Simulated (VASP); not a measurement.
## MgSe (e600): single point with PBEsol

The system is MgSe (e600).

```
Mg Se
1.0
     0.00000    2.96851    2.96851
     2.96851    0.00000    2.96851
     2.96851    2.96851    0.00000
Mg Se
1 1
Direct
  0.00000 0.00000 0.00000
  0.25000 0.25000 0.25000
```

* Program: VASP 6.6.1
* Task: single point
* Functional: PBEsol
* Potentials or basis: VASP PAW PBE potentials, release 64 (Mg, Se)
* Cutoff: 600 eV
* k mesh: 6 × 6 × 6
* Occupations: gaussian, width 0.02 eV
* Spin: no spin polarisation

```yaml
Pressure: 0.0 GPa
Band_gap_on_the_k_mesh: 2.52 eV, direct
```

Levels at points of the mesh, in eV from the valence-band top:
```csv
k point,band 1,band 2,band 3,band 4,band 5,band 6,band 7,band 8
"(0.00, 0.00, 0.00)",-11.64,0.00,0.00,0.00,2.52,7.07,7.07,7.07
"(0.50, 0.00, 0.00)",-11.07,-3.26,-0.37,-0.37,4.14,6.86,6.86,8.03
"(0.50, 0.50, 0.00)",-10.89,-2.98,-1.13,-1.13,3.28,4.82,10.64,11.20
```

Wall time 14 s on 1 thread of AMD EPYC 7R43 64-Core Processor (Zen 3), with other jobs on the host, peak memory 0.17 GiB.

Caveat: the PAW data sets were made with another functional, which shifts forces and pressure a little.
